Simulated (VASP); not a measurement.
# InSb in VASP: a series of runs

The runs below take InSb through single point, with r2SCAN.

Program: VASP 6.6.1. These are calculated values, not measurements. Logs are shortened: lines on timing, memory, paths and dates and some standing lists are left out, and cuts for length are marked.

## (1) The cell of the first run

The cell holds a slab with vacuum, 10 atoms: a = 4.635 Å, b = 6.555 Å, c = 24.270 Å, α = 90.00°, β = 90.00°, γ = 90.00°.

## (2) Single point, r2SCAN

The input, POSCAR:

```
InSb
1.0
    4.6351943571      0.0000000000      0.0000000000
    0.0000000000      6.5551547240      0.0000000000
    0.0000000000      0.0000000000     24.2703887141
In Sb
5 5
Direct
    0.5000000000      0.5000000000      0.3090185365
    0.0000000000      0.0000000000      0.4045092682
    0.5000000000      0.5000000000      0.5000000000
    0.0000000000      0.0000000000      0.5954907318
    0.5000000000      0.5000000000      0.6909814635
    0.0000000000      0.2500000000      0.3090185365
    0.5000000000      0.7500000000      0.4045092682
    0.0000000000      0.2500000000      0.5000000000
    0.5000000000      0.7500000000      0.5954907318
    0.0000000000      0.2500000000      0.6909814635
```

The input, INCAR.step1:

```
PREC = Accurate
ENCUT = 520
ISMEAR = 0
SIGMA = 0.1
LREAL = F
LASPH = T
NELM = 80
LDIPOL = T
IDIPOL = 3
DIPOL = 0.5 0.5 0.500
NBANDS = 56
GGA = PE
ALGO = Normal
EDIFF = 1E-4
LWAVE = T
LCHARG = F
KPAR = 4
```

The input, INCAR.step2:

```
PREC = Accurate
ENCUT = 520
EDIFF = 1E-6
ISMEAR = 0
SIGMA = 0.1
LREAL = F
LASPH = T
NELM = 80
ALGO = Normal
ISIF = 2
LWAVE = F
LCHARG = F
LDIPOL = T
IDIPOL = 3
DIPOL = 0.5 0.5 0.500
METAGGA = R2SCAN
LMIXTAU = T
NBANDS = 56
ISTART = 1
KPAR = 4
```

The input, KPOINTS:

```
regular mesh
0
Gamma
  8 6 1
```

Potentials or basis: VASP PAW PBE potentials, release 64 (In_d, Sb).

The run is started by

```console
cat potpaw_PBE.64/In_d/POTCAR potpaw_PBE.64/Sb/POTCAR > POTCAR
cp INCAR.step1 INCAR
mpirun -np 4 vasp_std > vasp.out
cp INCAR.step2 INCAR
mpirun -np 4 vasp_std > vasp.out
```

OUTCAR:

```text
PREC = Accurate
   ENCUT = 520
   EDIFF = 1E-6
   ISMEAR = 0
   LREAL = F
   LASPH = T
   NELM = 80
   ISIF = 2
   METAGGA = R2SCAN
   ISTART = 1

 ion  position               nearest neighbor table
   1  0.500  0.500  0.309-   7 2.84   6 2.84   6 2.84
   2  0.000  0.000  0.405-   6 2.84   7 2.84   7 2.84   8 2.84
   3  0.500  0.500  0.500-   8 2.84   8 2.84   9 2.84   7 2.84
   4  0.000  0.000  0.595-  10 2.84   9 2.84   9 2.84   8 2.84
   5  0.500  0.500  0.691-   9 2.84  10 2.84  10 2.84
   6  0.000  0.250  0.309-   2 2.84   1 2.84   1 2.84
   7  0.500  0.750  0.405-   1 2.84   2 2.84   2 2.84   3 2.84
   8  0.000  0.250  0.500-   3 2.84   3 2.84   4 2.84   2 2.84
   9  0.500  0.750  0.595-   5 2.84   4 2.84   4 2.84   3 2.84
  10  0.000  0.250  0.691-   4 2.84   5 2.84   5 2.84

  LATTYP: Found a simple orthorhombic cell.
 ALAT       =     4.6351943571
 B/A-ratio  =     1.4142135624
 C/A-ratio  =     5.2361102565

  Lattice vectors:

 A1 = (   4.6351943571,   0.0000000000,   0.0000000000)
 A2 = (   0.0000000000,   6.5551547240,   0.0000000000)
 A3 = (   0.0000000000,   0.0000000000,  24.2703887141)

Analysis of symmetry for initial positions (statically):
=====================================================================
 Subroutine PRICEL returns:
 Original cell was already a primitive cell.

 Routine SETGRP: Setting up the symmetry group for a
 simple orthorhombic supercell.

 Subroutine GETGRP returns: Found  4 space group operations
 (whereof  4 operations were pure point group operations)
 out of a pool of  8 trial point group operations.

The static configuration has the point symmetry C_2v.

Analysis of symmetry for dynamics (positions and initial velocities):
=====================================================================
 Subroutine PRICEL returns:
 Original cell was already a primitive cell.

 Routine SETGRP: Setting up the symmetry group for a
 simple orthorhombic supercell.

 Subroutine GETGRP returns: Found  4 space group operations
 (whereof  4 operations were pure point group operations)
 out of a pool of  8 trial point group operations.

The dynamic configuration has the point symmetry C_2v.

 Subroutine INISYM returns: Found  4 space group operations
 (whereof  4 operations are pure point group operations),
 and found     1 'primitive' translations

----------------------------------------------------------------------------------------

                                     Primitive cell

  volume of cell :     737.4416

  direct lattice vectors                    reciprocal lattice vectors
     4.635194357  0.000000000  0.000000000     0.215740684  0.000000000  0.000000000
     0.000000000  6.555154724  0.000000000     0.000000000  0.152551700  0.000000000
     0.000000000  0.000000000 24.270388714     0.000000000  0.000000000  0.041202472

  length of vectors
     4.635194357  6.555154724 24.270388714     0.215740684  0.152551700  0.041202472

  position of ions in fractional coordinates (direct lattice)
     0.500000000  0.500000000  0.309018536
     0.000000000  0.000000000  0.404509268
     0.500000000  0.500000000  0.500000000
     0.000000000  0.000000000  0.595490732
     0.500000000  0.500000000  0.690981464
     0.000000000  0.250000000  0.309018536
     0.500000000  0.750000000  0.404509268
     0.000000000  0.250000000  0.500000000
     0.500000000  0.750000000  0.595490732
     0.000000000  0.250000000  0.690981464

  ion indices of the primitive-cell ions
   primitive index   ion index
                 1           1
                 2           2
                 3           3
                 4           4
                 5           5
                 6           6
                 7           7
                 8           8
                 9           9
                10          10

----------------------------------------------------------------------------------------

 KPOINTS: regular mesh

Automatic generation of k-mesh.
 Grid dimensions read from file:
 generate k-points for:    8    6    1

 Generating k-lattice:

  Cartesian coordinates                     Fractional coordinates (reciprocal lattice)
     0.026967585  0.000000000  0.000000000     0.125000000  0.000000000  0.000000000
     0.000000000  0.025425283  0.000000000     0.000000000  0.166666667  0.000000000
     0.000000000  0.000000000  0.041202472     0.000000000  0.000000000  1.000000000

  Length of vectors
     0.026967585  0.025425283  0.041202472

  Shift w.r.t. Gamma in fractional coordinates (k-lattice)
     0.000000000  0.000000000  0.000000000

 Subroutine IBZKPT returns following result:
 ===========================================

 Found     20 irreducible k-points:

 Following reciprocal coordinates:
            Coordinates               Weight
  0.000000  0.000000  0.000000      1.000000
  0.125000  0.000000  0.000000      2.000000
  0.250000  0.000000  0.000000      2.000000
  0.375000  0.000000  0.000000      2.000000
  0.500000  0.000000  0.000000      1.000000
  0.000000  0.166667  0.000000      2.000000
[... 12 lines left out ...]
  0.375000  0.500000  0.000000      2.000000
  0.500000  0.500000  0.000000      1.000000
   k-points           NKPTS =     20   k-points in BZ     NKDIM =     20   number of bands    NBANDS=     56
   number of dos      NEDOS =    301   number of ions     NIONS =     10
   total plane-waves  NPLWV = 345600
   dimension x,y,z NGX =    36 NGY =   50 NGZ =  192
   dimension x,y,z NGXF=    72 NGYF=  100 NGZF=  384
   ions per type =               5   5
   NGX,Y,Z   is equivalent  to a cutoff of  12.91, 12.68, 13.15 a.u.
   NGXF,Y,Z  is equivalent  to a cutoff of  25.82, 25.36, 26.30 a.u.
 SYSTEM =  unknown system
   PREC   = accura    normal or accurate (medium, high low for compatibility)
   ISTART =      1    job   : 0-new  1-cont  2-samecut
   ICHARG =      0    charge: 1-file 2-atom 10-const
   ISPIN  =      1    spin polarized calculation?
   LNONCOLLINEAR =      F non collinear calculations
   LSORBIT =      F    spin-orbit coupling
   LASPH  =      T    aspherical Exc in radial PAW
   ENCUT  =  520.0 eV  38.22 Ry    6.18 a.u.   8.62 12.19 45.13*2*pi/ulx,y,z
   NELM   =     80;   NELMIN=  2; NELMDL=  0     # of ELM steps
   EDIFF  = 0.1E-05   stopping-criterion for ELM
   LREAL  =      F    real-space projection
   EDIFFG = 0.1E-04   stopping-criterion for IOM
   NSW    =      0    number of steps for IOM
   IBRION =     -1    ionic relax: 0-MD 1-quasi-New 2-CG
   NFREE  =      0    steps in history (QN), initial steepest desc. (CG)
   ISIF   =      2    stress and relaxation
   ISYM   =      2    0-nonsym 1-usesym 2-fastsym
   POTIM  = 0.5000    time-step for ionic-motion
   TEBEG  =    0.0;   TEEND  =   0.0 temperature during run
   PSTRESS=    0.0 pullay stress
   NELECT =      90.0000    total number of electrons
   NUPDOWN=      -1.0000    fix difference up-down
   EMIN   =  10.00;   EMAX   =-10.00  energy-range for DOS
   EFERMI =   0.00;   METHOD = LEGACY
   ISMEAR =     0;   SIGMA  =   0.10  broadening in eV -4-tet -1-fermi 0-gaus
   EFERMI_NEDOS =   21; number of points for ismear=-14 and -15
   IALGO  =     38    algorithm
   IMIX   =      4    mixing-type and parameters
     AMIX     =   0.40;   BMIX     =  1.00
     AMIX_MAG =   1.60;   BMIX_MAG =  1.00
  volume/ion in A,a.u.               =      73.74       497.65
  Fermi-wavevector in a.u.,A,eV,Ry     =   0.812044  1.534541  8.971901  0.659416
  Thomas-Fermi vector in A             =   1.921515
   LORBIT       =      0    0 simple, 1 ext, 2 COOP (PROOUT), +10 PAW based schemes
   METAGGA = R2SCAN    functional components
   LHFCALC =     F    Hartree Fock is set to
   AEXX    =    0.0000 exact exchange contribution
   IVDW    =     0    specifies the selected vdW correction
   LEPSILON=     F    determine dielectric tensor
   LRPA    =     F    only Hartree local field effects (RPA)
 non-spin polarized calculation
 Gauss-broadening in eV      SIGMA  =   0.10
  energy-cutoff  :      520.00
  volume of cell :      737.44
 maximum number of plane-waves:     19916
 NGX is ok and might be reduce to    36

 dipolmoment           0.000000      0.000000      0.000000 electrons x Angstroem

 number of electron      89.9999993 magnetization

 dipolmoment           0.000000      0.000000     -0.000000 electrons x Angstroem

 Free energy of the ion-electron system (eV)
  ---------------------------------------------------
  ext. energy  EPLUGINS =         0.00000000
  ---------------------------------------------------
  free energy    TOTEN  =      -240.81097843 eV

  energy without entropy =     -240.80276838  energy(sigma->0) =     -240.80687340

 E-fermi :  -0.2044     XC(G=0):  -4.8104

 val. band max:       -0.2942457409   @ k =   0.0000   0.1667   0.0000
 cond. band min:      -0.1035998340   @ k =   0.5000   0.3333   0.0000
 fundamental gap:      0.1906459068
 Fermi energy:        -0.2043608142

 k-point     1 :       0.0000    0.0000    0.0000
  band No.  band energies     occupation
      1     -15.4738      2.00000
      2     -15.4729      2.00000
      3     -15.4640      2.00000
      4     -15.4625      2.00000
      5     -15.4129      2.00000
      6     -15.4129      2.00000
[... 48 lines left out ...]
     55       3.3653      0.00000
     56       3.8041      0.00000

 k-point     2 :       0.1250    0.0000    0.0000
  band No.  band energies     occupation
      1     -15.4739      2.00000
      2     -15.4726      2.00000
      3     -15.4621      2.00000
      4     -15.4609      2.00000
      5     -15.4172      2.00000
      6     -15.4171      2.00000
[... 48 lines left out ...]
     55       3.2552      0.00000
     56       3.7233      0.00000
[... 1001 lines left out ...]
     55       4.0628      0.00000
     56       4.1695      0.00000

 k-point    20 :       0.5000    0.5000    0.0000
  band No.  band energies     occupation
      1     -15.4730      2.00000
      2     -15.4705      2.00000
      3     -15.4462      2.00000
      4     -15.4458      2.00000
      5     -15.4438      2.00000
      6     -15.4437      2.00000
[... 48 lines left out ...]
     55       3.8773      0.00000
     56       4.2439      0.00000

------------------------ aborting loop because EDIFF is reached ----------------------------------------

 vacuum level on the upper side and lower side of the slab       (xc-potential included)         0.015         0.015

  FORCE on cell =-STRESS in cart. coord.  units (eV):
  Direction    XX          YY          ZZ          XY          YZ          ZX
  --------------------------------------------------------------------------------------
  -------------------------------------------------------------------------------------
  Total       -1.7051540     -1.8931759      1.9175023      0.0000000      0.0000000      0.0000000
  in kB       -3.7046447     -4.1131440      4.1659959      0.0000000      0.0000000      0.0000000
  external PRESSURE =      -1.2172643 kB  Pullay stress =       0.0000000 kB

 VOLUME and BASIS-vectors are now :
 -----------------------------------------------------------------------------
  energy-cutoff  :      520.00
  volume of cell :      737.44
      direct lattice vectors                 reciprocal lattice vectors
     4.635194357  0.000000000  0.000000000     0.215740684  0.000000000  0.000000000
     0.000000000  6.555154724  0.000000000     0.000000000  0.152551700  0.000000000
     0.000000000  0.000000000 24.270388714     0.000000000  0.000000000  0.041202472

 POSITION                                       TOTAL-FORCE (eV/Angst)
 -----------------------------------------------------------------------------------
      2.31760      3.27758      7.50000         0.000000     -0.774951      0.888341
      0.00000      0.00000      9.81760        -0.000000      0.334446      0.179806
      2.31760      3.27758     12.13519        -0.000000     -0.374601      0.000000
      0.00000      0.00000     14.45279        -0.000000      0.334446     -0.179806
      2.31760      3.27758     16.77039         0.000000     -0.774951     -0.888341
      0.00000      1.63879      7.50000        -0.000000      0.115144     -1.064492
      2.31760      4.91637      9.81760        -0.000000      0.489727     -0.259594
      0.00000      1.63879     12.13519        -0.000000      0.045869      0.000000
      2.31760      4.91637     14.45279        -0.000000      0.489727      0.259594
      0.00000      1.63879     16.77039        -0.000000      0.115144      1.064492
 -----------------------------------------------------------------------------------
    total drift:                                0.000000      0.000202      0.000000

  FREE ENERGIE OF THE ION-ELECTRON SYSTEM (eV)
  ---------------------------------------------------
  free  energy   TOTEN  =      -240.8109784298 eV

  energy  without entropy=     -240.8027683778  energy(sigma->0) =     -240.80687340

 vacuum level on the upper side and lower side of the slab         4.371         4.371
```

Wall time 18 min (4 MPI ranks of Intel Xeon Platinum 8488C (Sapphire Rapids), shared host); peak memory 1.2 GiB.

What came out:

```yaml
Free_energy: -240.8110 eV
Largest_force: 1.179 eV/Å
Band_gap_on_the_k_mesh: zero (bands 45 and 46 overlap by 0.02 eV)
```

Forces on the atoms (eV/Å):
```
In   0.000 -0.775  0.888
In   0.000  0.334  0.180
In   0.000 -0.375  0.000
In   0.000  0.334 -0.180
In   0.000 -0.775 -0.888
Sb   0.000  0.115 -1.064
Sb   0.000  0.490 -0.260
Sb   0.000  0.046  0.000
Sb   0.000  0.490  0.260
Sb   0.000  0.115  1.064
```

Caveat: the PAW data sets were made with another functional, which shifts forces and pressure a little; spin-orbit coupling is left out, which moves the levels of the heavy elements.

## (3) Single point, r2SCAN

POSCAR is that of step 2.

The input, INCAR.step1:

```
SYSTEM = InSb
  ALGO = Normal
  DIPOL = 0.5 0.5 0.500
  EDIFF = 1E-5
  ENCUT = 440
  GGA = PE
  GGA_COMPAT = .FALSE.
  IDIPOL = 3
  ISMEAR = 0
  LASPH = .TRUE.
  LCHARG = .FALSE.
  LDIPOL = .TRUE.
  LREAL = .FALSE.
  LWAVE = .TRUE.
  NBANDS = 56
  NELM = 120
  NELMDL = -8
  PREC = Accurate
  SIGMA = 0.1
```

The input, INCAR.step2:

```
SYSTEM = InSb
  ALGO = Normal
  DIPOL = 0.5 0.5 0.500
  EDIFF = 1E-6
  ENCUT = 440
  GGA_COMPAT = .FALSE.
  IDIPOL = 3
  ISIF = 2
  ISMEAR = 0
  ISTART = 1
  LASPH = .TRUE.
  LCHARG = .TRUE.
  LDIPOL = .TRUE.
  LELF = .TRUE.
  LMIXTAU = .TRUE.
  LREAL = .FALSE.
  LVACPOTAV = .TRUE.
  LVHAR = .TRUE.
  LWAVE = .FALSE.
  METAGGA = R2SCAN
  NBANDS = 56
  NELM = 120
  PREC = Accurate
  SIGMA = 0.1
```

The input, KPOINTS:

```
k-points
0
G
  8 6 1
  0 0 0
```

Potentials or basis: VASP PAW PBE potentials, release 64 (In_d, Sb).

The run is started by

```console
cat potpaw_PBE.64/In_d/POTCAR potpaw_PBE.64/Sb/POTCAR > POTCAR
cp INCAR.step1 INCAR
mpirun -np 1 vasp_std > vasp.out
cp INCAR.step2 INCAR
mpirun -np 1 vasp_std > vasp.out
```

Wall time 50 min (1 thread of Intel Xeon 6975P-C (Granite Rapids), shared host); peak memory 0.93 GiB.

It converged, with:

```yaml
Free_energy: -240.8074 eV
Largest_force: 1.176 eV/Å
Band_gap_on_the_k_mesh: zero (bands 45 and 46 overlap by 0.02 eV)
```

Forces in eV/Å, atoms in the order of the input:
```
In   0.000 -0.775  0.885
In   0.000  0.334  0.182
In   0.000 -0.374  0.000
In   0.000  0.334 -0.182
In   0.000 -0.775 -0.885
Sb   0.000  0.115 -1.065
Sb   0.000  0.490 -0.260
Sb   0.000  0.046  0.000
Sb   0.000  0.490  0.260
Sb   0.000  0.115  1.065
```

Levels at points of the mesh, in eV from the Fermi level:
```csv
k point,band 43,band 44,band 45,band 46,band 47,band 48
"(0.00, 0.00, 0.00)",-0.36,-0.16,-0.11,0.29,1.08,1.71
"(0.50, 0.00, 0.00)",-1.69,-0.53,-0.19,0.36,0.63,1.93
"(0.00, 0.50, 0.00)",-0.82,-0.48,-0.38,0.36,0.44,1.38
"(0.50, 0.50, 0.00)",-1.40,-0.73,-0.12,-0.11,0.72,1.97
```

Caveat: the PAW data sets were made with another functional, which shifts forces and pressure a little; spin-orbit coupling is left out, which moves the levels of the heavy elements.

The gap in the log of VASP goes by the Fermi energy; the results here count the filled bands.